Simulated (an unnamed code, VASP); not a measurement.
# Two plane-wave programs on BaS

The input POSCAR:

```
BaS
1.0
    0.0000000000      3.1912795500      3.1912795500
    3.1912795500      0.0000000000      3.1912795500
    3.1912795500      3.1912795500      0.0000000000
Ba S
1 1
Direct
    0.0000000000      0.0000000000      0.0000000000
    0.5000000000      0.5000000000      0.5000000000
```

File INCAR.step1:

```
SYSTEM = BaS
PREC = Accurate ; ENCUT = 520
ISMEAR = -1 ; SIGMA = 0.02
LREAL = .False. ; LASPH = .True.
NELM = 100 ; GGA = PE
ALGO = Normal ; EDIFF = 1E-4
LWAVE = .True. ; LCHARG = .False.
```

INCAR.step2

```
SYSTEM = BaS
PREC = Accurate ; ENCUT = 520
EDIFF = 1E-6 ; ISMEAR = -1
SIGMA = 0.02 ; LREAL = .False.
LASPH = .True. ; NELM = 100
ALGO = Normal ; ISIF = 2
LWAVE = .False. ; LCHARG = .False.
METAGGA = R2SCAN ; LMIXTAU = .True.
IBRION = 2 ; NSW = 50
EDIFFG = -0.01 ; ISTART = 1
```

Contents of KPOINTS:

```
Automatic mesh
0
Gamma
  8 8 8
  0 0 0
```

Input for the unnamed code:

```yaml
crystal:
  lattice:
    - [0.0, 3.19127955, 3.19127955]
    - [3.19127955, 0.0, 3.19127955]
    - [3.19127955, 3.19127955, 0.0]
  atoms:
    - { symbol: Ba, position: [0.0, 0.0, 0.0] }
    - { symbol: S, position: [0.5, 0.5, 0.5] }
  symmetry: { tolerance: 0.0003 }
hamiltonian:
  xc: r2scan
  pseudopotentials: { kind: paw, paw: { folder: soft_1 } }
basis:
  ecutwfc: 500
magnetization:
  spin_polarized: false
scf:
  occupations: { method: fermi_dirac, width: 0.02 }
kpoints:
  mp_grid: { grid: [8, 8, 8], shift: [0, 0, 0] }
  band_path:
    path:
      - [0.0, 0.0, 0.0]
      - [0.5, 0.0, 0.5]
      - [0.625, 0.25, 0.625]
      - [0.375, 0.375, 0.75]
      - [0.0, 0.0, 0.0]
      - [0.5, 0.5, 0.5]
      - [0.5, 0.25, 0.75]
      - [0.5, 0.0, 0.5]
    npoints: 10
output:
  forces: true
  stress: true
  eigenvalues: true
  write_potential: true
  elf: true
  volumetric_format: npy
  dos: { e_range: [-12, 8], de: 0.05 }
relax:
  max_steps: 30
```

Alike in both runs: task relaxation of the atoms; functional r2SCAN; k mesh 8 × 8 × 8; occupations fermi-dirac, width 0.02 eV; no spin polarisation.

```csv
,VASP,unnamed code
version,VASP 6.6.1,unnamed code
potentials or method,"VASP PAW PBE potentials, release 64 (Ba_sv, S)",PAW plane waves
plane-wave cutoff (eV),520,500
valence electrons in the cell,16,16
```

The unnamed code gave:

```
gap on the k mesh at the Fermi level, each at its own relaxed structure (eV) : 2.55
```

Task: Estimate VASP's values.

Result: gap on the k mesh at the Fermi level, each at its own relaxed structure (eV): 2.46.

VASP's potentials were made for PBE, not for r2SCAN. The unnamed code's warnings: stress scf threshold loose.

Spin-orbit coupling is off throughout. Noted on VASP's run: the relaxation stopped at its first step, so nothing moved.

How long it took:

- unnamed code: 4.4 s of wall time on 2 threads of an Intel Xeon Platinum 8488C (Sapphire Rapids), started by `dft run input.yaml --threads 2 --pin off --max-ram 5632MiB --backend cpu --events-out ev --progress --plain --runs-dir out`.

Each run was timed once on a shared host, so it is rough. The unnamed code's time covers its whole relaxation. The unnamed code was a development build. These times show the scale of the cost.
